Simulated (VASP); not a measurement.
Al3Si2F, 6 atoms in the cell. It takes space group P4/mmm (No. 123, tetragonal). The conventional cell has a = 4.777 Å, b = 4.777 Å, c = 4.348 Å, α = 90.00°, β = 90.00°, γ = 90.00°. Within 2.9 Å of Al (site symmetry mmm) lie 2 Si at 2.17 Å and 2 Al at 2.39 Å. Within 2.9 Å of Al (site symmetry 4/mmm) lie 2 F at 2.17 Å and 4 Al at 2.39 Å. Si (site symmetry mmm) has 2 Al at 2.17 Å and 2 F at 2.39 Å within 2.9 Å. F (site symmetry 4/mmm) has 2 Al at 2.17 Å and 4 Si at 2.39 Å within 2.9 Å. The cell was generated, and may not be a known phase.

* Program: VASP 6.6.1
* Task: relaxation of cell and atoms
* Functional: PBE
* Potentials or basis: VASP PAW PBE potentials, release 64 (Al, Si, F)
* Cutoff: 600 eV
* k mesh: 3 × 3 × 3
* Occupations: gaussian, width 0.15 eV
* Spin: no spin polarisation
* Dipole correction: no
* Further INCAR settings: ALGO = Normal; EDIFF = 1e-07; IBRION = 2; EDIFFG = -0.08; NSW = 36; ISIF = 3

Potentials or basis: VASP PAW PBE potentials, release 64 (Al, Si, F).

Command:

```bash
$ cat potpaw_PBE.64/Al/POTCAR potpaw_PBE.64/Si/POTCAR potpaw_PBE.64/F/POTCAR > POTCAR
$ mpirun -np 1 vasp_std > vasp.out
```

Hardware: 1 thread of Intel(R) Xeon(R) Processor (Emerald Rapids), with other jobs on the host.

How long does it take, and how much memory?

Wall time 88 s on 1 thread of Intel(R) Xeon(R) Processor (Emerald Rapids), on a shared host, peak memory 0.23 GiB. Counts: scf iterations 73, k points 6, ion steps 6.
